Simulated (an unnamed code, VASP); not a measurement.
Zn2CdTe3: VASP beside the unnamed code

Contents of INCAR:

```
ALGO = Normal ; EDIFF = 1E-6
EDIFFG = -0.01 ; ENCUT = 600
GGA = PE ; IBRION = 2
ISIF = 3 ; ISMEAR = 0
LASPH = True ; LCHARG = False
LREAL = False ; LWAVE = False
NELM = 60 ; NSW = 100
PREC = Accurate ; SIGMA = 0.02
```

Contents of KPOINTS:

```
k-points
0
Gamma
  6 6 2
```

File POSCAR:

```
Zn2CdTe3
1.0
    4.4579498038      0.0000000000      0.0000000000
   -2.2289749019      3.8606977789      0.0000000000
    0.0000000000      0.0000000000     22.0752459218
Zn Cd Te
4 2 6
Direct
    0.3333333333      0.6666666667      0.0030129227
    0.3333333333      0.6666666667      0.6632720500
    0.6666666667      0.3333333333      0.1632720500
    0.6666666667      0.3333333333      0.5030129227
    0.3333333333      0.6666666667      0.3354396697
    0.6666666667      0.3333333333      0.8354396697
    0.3333333333      0.6666666667      0.1246622031
    0.3333333333      0.6666666667      0.4642831011
    0.3333333333      0.6666666667      0.7843300634
    0.6666666667      0.3333333333      0.2843300634
    0.6666666667      0.3333333333      0.6246622031
    0.6666666667      0.3333333333      0.9642831011
```

Input for the unnamed code:

```yaml
crystal:
  lattice:
    - [4.4579498038, 0.0, 0.0]
    - [-2.2289749019, 3.8606977789, 0.0]
    - [0.0, 0.0, 22.0752459218]
  atoms:
    - { symbol: Zn, position: [0.3333333333, 0.6666666667, 0.0030129227] }
    - { symbol: Zn, position: [0.3333333333, 0.6666666667, 0.66327205] }
    - { symbol: Zn, position: [0.6666666667, 0.3333333333, 0.16327205] }
    - { symbol: Zn, position: [0.6666666667, 0.3333333333, 0.5030129227] }
    - { symbol: Cd, position: [0.3333333333, 0.6666666667, 0.3354396697] }
    - { symbol: Cd, position: [0.6666666667, 0.3333333333, 0.8354396697] }
    - { symbol: Te, position: [0.3333333333, 0.6666666667, 0.1246622031] }
    - { symbol: Te, position: [0.3333333333, 0.6666666667, 0.4642831011] }
    - { symbol: Te, position: [0.3333333333, 0.6666666667, 0.7843300634] }
    - { symbol: Te, position: [0.6666666667, 0.3333333333, 0.2843300634] }
    - { symbol: Te, position: [0.6666666667, 0.3333333333, 0.6246622031] }
    - { symbol: Te, position: [0.6666666667, 0.3333333333, 0.9642831011] }
basis:
  ecutwfc: 420
kpoints:
  mp_grid: { grid: [6, 6, 2] }
hamiltonian:
  xc: pbe
scf:
  occupations: { method: gaussian, width: 0.02 }
output:
  forces: true
  stress: true
  eigenvalues: true
  write_density: true
  write_potential: true
  elf: true
  volumetric_format: npy
relax:
  adjacent_minimum: "off"
  f_tol: 0.01
  max_steps: 80
  cell: { stress_tol: 0.05 }
```

Alike in both runs: task relaxation of cell and atoms; functional PBE; k mesh 6 × 6 × 2; occupations gaussian, width 0.02 eV; no spin polarisation.

|  | VASP | unnamed code |
| --- | --- | --- |
| version | VASP 6.6.1 | unnamed code |
| potentials or method | VASP PAW PBE potentials, release 64 (Zn, Cd, Te), cutoff 600 eV | scalar-relativistic, plane waves, PAW |
| valence electrons in the cell | 108 | 184 |

```tsv
	VASP	unnamed code	unnamed code less VASP
gap on the k mesh at the Fermi level, each at its own relaxed structure (eV)	0.72	0.73	+0.010
relaxed volume (Å³/atom)	31.76	31.70	-0.057
relaxed length of the cell vector where the two differ most in proportion (Å)	4.461	4.457	-0.0034
```

VASP's potentials hold 108 valence electrons a cell and the unnamed code's 184, so a difference there can come from the potentials and not from the codes.

Neither program's run includes spin-orbit coupling.

How long it took:

|  | VASP | unnamed code |
| --- | --- | --- |
| wall time | not given | 257 s |
| run on | 1 core | 1 thread |
| processor | virtual AMD Turin | Arm Neoverse V2 |
| launch command | `mpirun -np 1 vasp_std > vasp.out` | `dft run input.yaml --threads 1 --pin off --max-ram 2560MiB --backend cpu --events-out ev --progress --plain --runs-dir out` |

Each run was timed once on a shared host, so it is rough. The unnamed code's time covers its whole relaxation, of 4 steps. The unnamed code was a development build.
